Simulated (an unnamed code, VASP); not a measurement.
## Two plane-wave programs on Si5P

```
Si P
1.0
     4.83285    0.00000    0.00000
    -2.41642    4.18537    0.00000
     0.00000    0.00000    4.75822
Si P
5 1
Direct
  0.33333 0.66667 0.00000
  0.66667 0.33333 0.00000
  0.50000 0.00000 0.50000
  0.50000 0.50000 0.50000
  0.00000 0.50000 0.50000
  0.00000 0.00000 0.00000
```

Change from the starting cell: species swapped into the SmFe5 type (P6/mmm, No. 191).

Alike in both runs: functional PBE; k mesh 12 × 12 × 10; occupations gaussian, width 0.1 eV; no spin polarisation.

The unnamed code relaxed the structure, and its values are those at the end. VASP's run is a single point on that final structure, the one shown.

```csv
,VASP,unnamed code
version,VASP 6.6.1,unnamed code
potentials or method,"VASP PAW PBE potentials, release 64 (Si, P)","scalar-relativistic, plane waves, PAW"
plane-wave cutoff (eV),520,420
valence electrons in the cell,25,25
```

```csv
,VASP,unnamed code,unnamed code less VASP
gap on the k mesh at the Fermi level (eV),none,none,-
pressure (GPa),-0.1,0.0,+0.06
```

A gap of «none» marks a metal or a gap that the smearing closes.

Run times:

- unnamed code: 219 s of wall time on 1 thread of an Intel Xeon at 2.7 GHz, started by `dft run input.yaml --threads 1 --pin off --max-ram 2560MiB --backend cpu --events-out ev --progress --plain --runs-dir out`.

Each run was timed once on a host shared with other jobs, which can slow it. The unnamed code's time covers its whole relaxation, of 11 steps. The unnamed code was a development build. These times show the scale of the cost.
